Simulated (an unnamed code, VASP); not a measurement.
**As3P2: VASP beside the unnamed code**

```
CELL_PARAMETERS angstrom
4.32743 0.00000 0.00000
-2.16371 3.74766 0.00000
0.00000 0.00000 6.11026
ATOMIC_POSITIONS crystal
P 0.33333 0.66667 0.25182
P 0.66667 0.33333 0.74818
As 0.00000 0.00000 0.00000
As 0.33333 0.66667 0.69537
As 0.66667 0.33333 0.30463
```

Alike in both runs: functional PBE; k mesh 6 × 6 × 4; occupations gaussian, width 0.1 eV; no spin polarisation.

The unnamed code relaxed the structure, and its values are those at the end. VASP's run is a single point on that final structure, the one shown.

|  | VASP | unnamed code |
| --- | --- | --- |
| version | VASP 6.6.1 | unnamed code |
| potentials or method | VASP PAW PBE potentials, release 64 (P, As) | scalar-relativistic, plane waves, PAW |
| plane-wave cutoff (eV) | 520 | 420 |
| valence electrons in the cell | 25 | 55 |

|  | VASP | unnamed code | unnamed code less VASP |
| --- | --- | --- | --- |
| gap on the k mesh at the Fermi level (eV) | none | none | - |
| pressure (GPa) | 0.2 | 0.1 | -0.05 |
| rms of the force components (eV/Å) | 0.013 | 0.013 | 0.0000 |

A gap of «none» marks a metal or a gap that the smearing closes. The functional is the same, so the differences come from potentials, cutoffs and numerics. VASP's potentials hold 25 valence electrons a cell and the unnamed code's 55, so a difference there can come from the potentials and not from the codes.

How long it took:

- unnamed code: 62 s of wall time on 1 thread of an Arm Neoverse N1, started by `dft run input.yaml --threads 1 --pin off --max-ram 2560MiB --backend cpu --events-out ev --progress --plain --runs-dir out`.

Each run was timed once on a shared host, so it is rough. The unnamed code's time covers its whole relaxation, of 7 steps. The unnamed code was a development build.
